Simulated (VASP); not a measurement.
# Pd (I4/mmm) in VASP: notebook

Runs on Pd. Level: LDA. Tasks: single point.

Program: VASP 6.6.1. These are calculated values, not measurements. Logs are shortened: lines on timing, memory, paths and dates and some standing lists are left out, and cuts for length are marked.

## 1. The cell of the first run

Symmetry: I4/mmm, No. 139, tetragonal system. Conventional cell: a = 2.802 Å, b = 2.802 Å, c = 3.648 Å, α = 90.00°, β = 90.00°, γ = 90.00°. Within 3.7 Å of Pd (site symmetry 4/mmm) lie 14 Pd at 2.69 to 3.65 Å.

## 2. Single point, LDA

INCAR

```
ALGO     = Normal         # electronic algorithm
EDIFF    = 1E-6           # SCF threshold, eV
ENCUT    = 500            # plane-wave cutoff, eV
GGA_COMPAT= False        
ISIF     = 2              # what is computed and relaxed
ISMEAR   = 0              # smearing method
LASPH    = True           # aspherical terms in the spheres
LCHARG   = False          # write CHGCAR
LREAL    = False          # projectors in reciprocal space
LWAVE    = False          # write WAVECAR
NBANDS   = 17             # bands
NELM     = 120            # most SCF steps
PREC     = Accurate       # precision mode
SIGMA    = 0.1            # smearing width, eV
```

KPOINTS

```
k-points
0
Gamma
  9 9 18
```

POSCAR

```
Pd
1.0
    3.9621891203      0.0000000000     -0.0000000001
    0.0000000000      3.9621891203      0.0000000000
   -1.9810945601      0.0000000000      1.8239557919
Pd
2
Direct
    0.0000000000      0.0000000000      0.0000000000
    0.5000000000      0.5000000000      0.0000000000
```

Potentials or basis: VASP PAW LDA potentials, release 64 (Pd).

Command:

```
$ cat potpaw_LDA.64/Pd/POTCAR > POTCAR
$ mpirun -np 1 vasp_std > vasp.out
```

OUTCAR:

```text
EDIFF = 1E-6
   ENCUT = 500
   ISIF = 2
   ISMEAR = 0
   LASPH = True
   LREAL = False
   NELM = 120
   PREC = Accurate

 ion  position               nearest neighbor table
   1  0.000  0.000  0.000-   2 2.69   2 2.69   2 2.69   2 2.69   2 2.80   2 2.80   2 2.80   2 2.80

   2  0.500  0.500  0.000-   1 2.69   1 2.69   1 2.69   1 2.69   1 2.80   1 2.80   1 2.80   1 2.80

  LATTYP: Found a base centered orthorhombic cell.
 ALAT       =     3.6479115837
 B/A-ratio  =     1.0861527286
 C/A-ratio  =     1.0861527286

  Lattice vectors:

 A1 = (  -1.9810945601,   0.0000000000,   1.8239557919)
 A2 = (   1.9810945602,   0.0000000000,   1.8239557918)
 A3 = (   0.0000000000,   3.9621891203,   0.0000000000)

Analysis of symmetry for initial positions (statically):
=====================================================================
 Subroutine PRICEL returns following result:

  LATTYP: Found a body centered tetragonal cell.
 ALAT       =     2.8016907953
 C/A-ratio  =     1.3020393220

  Lattice vectors:

 A1 = (  -0.0000000001,   1.9810945601,  -1.8239557919)
 A2 = (  -0.0000000001,  -1.9810945602,  -1.8239557919)
 A3 = (  -1.9810945601,   0.0000000000,   1.8239557919)

   2 primitive cells build up your supercell.

 Routine SETGRP: Setting up the symmetry group for a
 base centered orthorhombic supercell.

 Subroutine GETGRP returns: Found  8 space group operations
 (whereof  8 operations were pure point group operations)
 out of a pool of  8 trial point group operations.

The static configuration has the point symmetry D_2h.

Analysis of symmetry for dynamics (positions and initial velocities):
=====================================================================
 Subroutine PRICEL returns following result:

  LATTYP: Found a body centered tetragonal cell.
 ALAT       =     2.8016907953
 C/A-ratio  =     1.3020393220

  Lattice vectors:

 A1 = (  -0.0000000001,   1.9810945601,  -1.8239557919)
 A2 = (  -0.0000000001,  -1.9810945602,  -1.8239557919)
 A3 = (  -1.9810945601,   0.0000000000,   1.8239557919)

   2 primitive cells build up your supercell.

 Routine SETGRP: Setting up the symmetry group for a
 base centered orthorhombic supercell.

 Subroutine GETGRP returns: Found  8 space group operations
 (whereof  8 operations were pure point group operations)
 out of a pool of  8 trial point group operations.

The dynamic configuration has the point symmetry D_2h.

 Subroutine INISYM returns: Found  8 space group operations
 (whereof  8 operations are pure point group operations),
 and found     2 'primitive' translations

----------------------------------------------------------------------------------------

                                     Primitive cell

  volume of cell :      14.3171

  direct lattice vectors                    reciprocal lattice vectors
    -0.000000000  1.981094560 -1.823955792    -0.252385732  0.252385732 -0.274129451
    -0.000000000 -1.981094560 -1.823955792    -0.252385732 -0.252385732 -0.274129451
    -1.981094560  0.000000000  1.823955792    -0.504771463  0.000000000  0.000000000

  length of vectors
     2.692870288  2.692870288  2.692870288     0.450048965  0.450048965  0.504771463

  position of ions in fractional coordinates (direct lattice)
     0.000000000  0.000000000  0.000000000

  ion indices of the primitive-cell ions
   primitive index   ion index
                 1           1

----------------------------------------------------------------------------------------

 KPOINTS: k-points

Automatic generation of k-mesh.
 Grid dimensions read from file:
 generate k-points for:    9    9   18

 Generating k-lattice:

  Cartesian coordinates                     Fractional coordinates (reciprocal lattice)
     0.028042859  0.000000000  0.030458828     0.111111111  0.000000000  0.000000000
     0.000000000  0.028042859  0.000000000     0.000000000  0.111111111  0.000000000
     0.000000000  0.000000000  0.030458828    -0.000000000  0.000000000  0.055555556

  Length of vectors
     0.041402200  0.028042859  0.030458828

  Shift w.r.t. Gamma in fractional coordinates (k-lattice)
     0.000000000  0.000000000  0.000000000

 Subroutine IBZKPT returns following result:
 ===========================================

 Found    250 irreducible k-points:

 Following reciprocal coordinates:
            Coordinates               Weight
  0.000000  0.000000  0.000000      1.000000
  0.111111  0.000000  0.000000      4.000000
  0.222222  0.000000  0.000000      4.000000
  0.333333  0.000000  0.000000      4.000000
  0.444444  0.000000  0.000000      4.000000
  0.000000  0.111111  0.000000      2.000000
[... 16 lines left out ...]
  0.222222  0.444444  0.000000      8.000000
  0.333333  0.444444  0.000000      8.000000
 [... further k-points ...]
   k-points           NKPTS =    250   k-points in BZ     NKDIM =    250   number of bands    NBANDS=     17
   number of dos      NEDOS =    301   number of ions     NIONS =      2
   total plane-waves  NPLWV =  18000
   dimension x,y,z NGX =    30 NGY =   30 NGZ =   20
   dimension x,y,z NGXF=    60 NGYF=   60 NGZF=   40
   ions per type =               2
   NGX,Y,Z   is equivalent  to a cutoff of  12.59, 12.59, 12.35 a.u.
   NGXF,Y,Z  is equivalent  to a cutoff of  25.17, 25.17, 24.69 a.u.
 SYSTEM =  unknown system
   PREC   = accura    normal or accurate (medium, high low for compatibility)
   ISTART =      0    job   : 0-new  1-cont  2-samecut
   ICHARG =      2    charge: 1-file 2-atom 10-const
   ISPIN  =      1    spin polarized calculation?
   LNONCOLLINEAR =      F non collinear calculations
   LSORBIT =      F    spin-orbit coupling
   LASPH  =      T    aspherical Exc in radial PAW
   ENCUT  =  500.0 eV  36.75 Ry    6.06 a.u.   7.22  7.22  4.91*2*pi/ulx,y,z
   NELM   =    120;   NELMIN=  2; NELMDL= -5     # of ELM steps
   EDIFF  = 0.1E-05   stopping-criterion for ELM
   LREAL  =      F    real-space projection
   EDIFFG = 0.1E-04   stopping-criterion for IOM
   NSW    =      0    number of steps for IOM
   IBRION =     -1    ionic relax: 0-MD 1-quasi-New 2-CG
   NFREE  =      0    steps in history (QN), initial steepest desc. (CG)
   ISIF   =      2    stress and relaxation
   ISYM   =      2    0-nonsym 1-usesym 2-fastsym
   POTIM  = 0.5000    time-step for ionic-motion
   TEBEG  =    0.0;   TEEND  =   0.0 temperature during run
   PSTRESS=    0.0 pullay stress
   NELECT =      20.0000    total number of electrons
   NUPDOWN=      -1.0000    fix difference up-down
   EMIN   =  10.00;   EMAX   =-10.00  energy-range for DOS
   EFERMI =   0.00;   METHOD = LEGACY
   ISMEAR =     0;   SIGMA  =   0.10  broadening in eV -4-tet -1-fermi 0-gaus
   EFERMI_NEDOS =   21; number of points for ismear=-14 and -15
   IALGO  =     38    algorithm
   IMIX   =      4    mixing-type and parameters
     AMIX     =   0.40;   BMIX     =  1.00
     AMIX_MAG =   1.60;   BMIX_MAG =  1.00
  volume/ion in A,a.u.               =      14.32        96.62
  Fermi-wavevector in a.u.,A,eV,Ry     =   1.452524  2.744872 28.705917  2.109825
  Thomas-Fermi vector in A             =   2.569896
   LORBIT       =      0    0 simple, 1 ext, 2 COOP (PROOUT), +10 PAW based schemes
   GGA     = CA    functional components
   LHFCALC =     F    Hartree Fock is set to
   AEXX    =    0.0000 exact exchange contribution
   IVDW    =     0    specifies the selected vdW correction
   LEPSILON=     F    determine dielectric tensor
   LRPA    =     F    only Hartree local field effects (RPA)
 non-spin polarized calculation
 Gauss-broadening in eV      SIGMA  =   0.10
  energy-cutoff  :      500.00
  volume of cell :       28.63
 maximum number of plane-waves:       743
 NGX is ok and might be reduce to    30

 number of electron      19.9999998 magnetization

 Free energy of the ion-electron system (eV)
  ---------------------------------------------------
  ext. energy  EPLUGINS =         0.00000000
  ---------------------------------------------------
  free energy    TOTEN  =       -12.98471442 eV

  energy without entropy =      -12.96541700  energy(sigma->0) =      -12.97506571

 E-fermi :  10.1001     XC(G=0): -13.6986

 val. band max:       10.0959299717   @ k =   0.1111   0.2222   0.3333
 cond. band min:      10.1008357585   @ k =   0.3333   0.3333   0.0556
 fundamental gap:      0.0049057868
 Fermi energy:        10.1001037872

 k-point     1 :       0.0000    0.0000    0.0000
  band No.  band energies     occupation
      1       2.6416      2.00000
      2       4.4268      2.00000
      3       4.7636      2.00000
      4       6.8813      2.00000
      5       6.8813      2.00000
      6       7.6460      2.00000
[... 9 lines left out ...]
     16      27.3710      0.00000
     17      31.4541      0.00000

 k-point     2 :       0.1111    0.0000    0.0000
  band No.  band energies     occupation
      1       2.9551      2.00000
      2       4.6178      2.00000
      3       4.9625      2.00000
      4       6.8564      2.00000
      5       7.0221      2.00000
      6       7.6139      2.00000
[... 9 lines left out ...]
     16      27.6827      0.00000
     17      30.6326      0.00000

 k-point     3 :       0.2222    0.0000    0.0000
  band No.  band energies     occupation
      1       3.8070      2.00000
      2       5.0099      2.00000
      3       5.5985      2.00000
      4       6.6693      2.00000
      5       7.2535      2.00000
      6       7.7198      2.00000
[... 9 lines left out ...]
     16      27.9996      0.00000
     17      28.2290      0.00000

 k-point     4 :       0.3333    0.0000    0.0000
  band No.  band energies     occupation
      1       4.9161      2.00000
      2       5.4792      2.00000
      3       6.3673      2.00000
      4       6.3945      2.00000
      5       7.1238      2.00000
      6       7.2097      2.00000
[... 9 lines left out ...]
     16      26.6995      0.00000
     17      28.2705      0.00000
[... 343 lines left out ...]
      1       4.7335      2.00000
      2       5.1089      2.00000
      3       5.7300      2.00000
      4       6.0520      2.00000
      5       7.3523      2.00000
      6       7.5266      2.00000
[... 9 lines left out ...]
     16      28.3454      0.00000
     17      28.8656      0.00000

 k-point    23 :       0.2222    0.4444    0.0000
  band No.  band energies     occupation
      1       4.8791      2.00000
      2       5.1420      2.00000
      3       6.5466      2.00000
      4       6.8385      2.00000
      5       6.9829      2.00000
      6       7.0091      2.00000
[... 9 lines left out ...]
     16      28.0841      0.00000
     17      29.2486      0.00000

 k-point    24 :       0.3333    0.4444    0.0000
  band No.  band energies     occupation
      1       4.6980      2.00000
      2       4.8652      2.00000
      3       6.6589      2.00000
      4       6.8000      2.00000
      5       7.6256      2.00000
      6       7.6619      2.00000
[... 9 lines left out ...]
     16      27.1797      0.00000
     17      29.9480      0.00000

 [... further k-points ...]

------------------------ aborting loop because EDIFF is reached ----------------------------------------

  FORCE on cell =-STRESS in cart. coord.  units (eV):
  Direction    XX          YY          ZZ          XY          YZ          ZX
  --------------------------------------------------------------------------------------
  -------------------------------------------------------------------------------------
  Total       -0.5682116     -0.5681746      0.0487327      0.0000000      0.0000000      0.0000000
  in kB      -31.7933280    -31.7912586      2.7267545      0.0000000      0.0000000      0.0000000
  external PRESSURE =     -20.2859440 kB  Pullay stress =       0.0000000 kB

 VOLUME and BASIS-vectors are now :
 -----------------------------------------------------------------------------
  energy-cutoff  :      500.00
  volume of cell :       28.63
      direct lattice vectors                 reciprocal lattice vectors
     3.962189120  0.000000000 -0.000000000     0.252385732  0.000000000  0.274129451
     0.000000000  3.962189120  0.000000000     0.000000000  0.252385732  0.000000000
    -1.981094560  0.000000000  1.823955792     0.000000000  0.000000000  0.548258902

 POSITION                                       TOTAL-FORCE (eV/Angst)
 -----------------------------------------------------------------------------------
      0.00000      0.00000      0.00000         0.000000     -0.000000      0.000000
      1.98109      1.98109     -0.00000        -0.000000      0.000000     -0.000000
 -----------------------------------------------------------------------------------
    total drift:                                0.000000      0.000000     -0.000000

  FREE ENERGIE OF THE ION-ELECTRON SYSTEM (eV)
  ---------------------------------------------------
  free  energy   TOTEN  =       -12.9847144235 eV

  energy  without entropy=      -12.9654169954  energy(sigma->0) =      -12.97506571
```

It took 95 s on 1 thread of Intel Xeon 8481C, shared host; peak memory 0.21 GiB.

Results:

* Free energy: -12.9847 eV
* Pressure: -2.0 GPa
* Band gap on the k mesh: zero (bands 10 and 11 overlap by 1.29 eV)

Stress tensor (GPa, compression positive):
```
-3.18  0.00  0.00
 0.00 -3.18  0.00
 0.00  0.00  0.27
```

Levels at points of the mesh, in eV from the Fermi level:
| k point | band 8 | band 9 | band 10 | band 11 | band 12 | band 13 |
| --- | --- | --- | --- | --- | --- | --- |
| (0.00, 0.00, 0.00) | -0.91 | -0.07 | 0.05 | 0.55 | 2.73 | 10.30 |
| (0.00, 0.00, 0.50) | 0.34 | 0.34 | 0.55 | 2.73 | 4.44 | 10.30 |

## 3. Single point, LDA

INCAR

```
PREC     = Accurate       # precision mode
ENCUT    = 500            # plane-wave cutoff, eV
EDIFF    = 1E-6           # SCF threshold, eV
ISMEAR   = 0              # smearing method
SIGMA    = 0.1            # smearing width, eV
LREAL    = False          # projectors in reciprocal space
LASPH    = True           # aspherical terms in the spheres
NELM     = 120            # most SCF steps
ALGO     = Normal         # electronic algorithm
ISIF     = 2              # what is computed and relaxed
LWAVE    = False          # write WAVECAR
LCHARG   = False          # write CHGCAR
GGA      = CA             # functional
NBANDS   = 17             # bands
GGA_COMPAT= False
```

KPOINTS

```
regular mesh
0
Gamma
  9 9 18
```

POSCAR is that of step 2.

Potentials or basis: VASP PAW LDA potentials, release 64 (Pd).

Command:

```
$ cat potpaw_LDA.64/Pd/POTCAR > POTCAR
$ mpirun -np 1 vasp_std > vasp.out
```

It took 96 s on 1 thread of Intel Xeon 8481C, shared host; peak memory 0.21 GiB.

It converged, with:

- Free energy: -12.9847 eV
- Pressure: -2.0 GPa
- Band gap on the k mesh: zero (bands 10 and 11 overlap by 1.29 eV)

Stress tensor (GPa, compression positive):
```
-3.18  0.00  0.00
 0.00 -3.18  0.00
 0.00  0.00  0.27
```

Levels at points of the mesh, in eV from the Fermi level:
| k point | band 7 | band 8 | band 9 | band 10 | band 11 | band 12 | band 13 | band 14 |
| --- | --- | --- | --- | --- | --- | --- | --- | --- |
| (0.00, 0.00, 0.00) | -1.71 | -0.91 | -0.07 | 0.05 | 0.55 | 2.73 | 10.30 | 13.54 |
| (0.00, 0.00, 0.50) | 0.05 | 0.34 | 0.34 | 0.55 | 2.73 | 4.44 | 10.30 | 12.22 |

## 4. Single point, LDA

This run uses another cell than the first one, of 14.51 Å³/atom.

INCAR

```
PREC = Accurate
ENCUT = 500
EDIFF = 1E-6
ISMEAR = 0
SIGMA = 0.1
LREAL = False
LASPH = True
NELM = 120
ALGO = Normal
ISIF = 2
LWAVE = False
LCHARG = False
GGA = CA
NBANDS = 17
GGA_COMPAT = False
```

KPOINTS is that of step 3.

POSCAR

```
Pd
1.0
    3.9621891203      0.0000000000      0.0000000000
    0.0000000000      3.9621891203      0.0000000000
   -1.9810945601      0.0000000000      1.8481536049
Pd
2
Direct
    0.0000000000      0.0000000000      0.0000000000
    0.5000000000      0.5000000000      0.0000000000
```

Command:

```
$ cat potpaw_LDA.64/Pd/POTCAR > POTCAR
$ mpirun -np 1 vasp_std > vasp.out
```

Wall time 94 s (1 thread of Intel Xeon 8481C, shared host); peak memory 0.21 GiB.

Results (log left out):

- Free energy: -12.9817 eV
- Pressure: -4.8 GPa
- Band gap on the k mesh: zero (bands 10 and 11 overlap by 1.23 eV)

Stress tensor (GPa, compression positive):
```
-5.84  0.00  0.00
 0.00 -5.84  0.00
 0.00  0.00 -2.84
```

Levels at points of the mesh, in eV from the Fermi level:
```
           k point  band 7  band 8  band 9  band 10  band 11  band 12  band 13  band 14
(0.00, 0.00, 0.00)   -1.61   -0.94   -0.05     0.08     0.51     2.81    10.28    13.42
(0.00, 0.00, 0.50)    0.08    0.33    0.33     0.51     2.81     4.23    10.28    12.20
```

Caveat: the cell stands under tension.
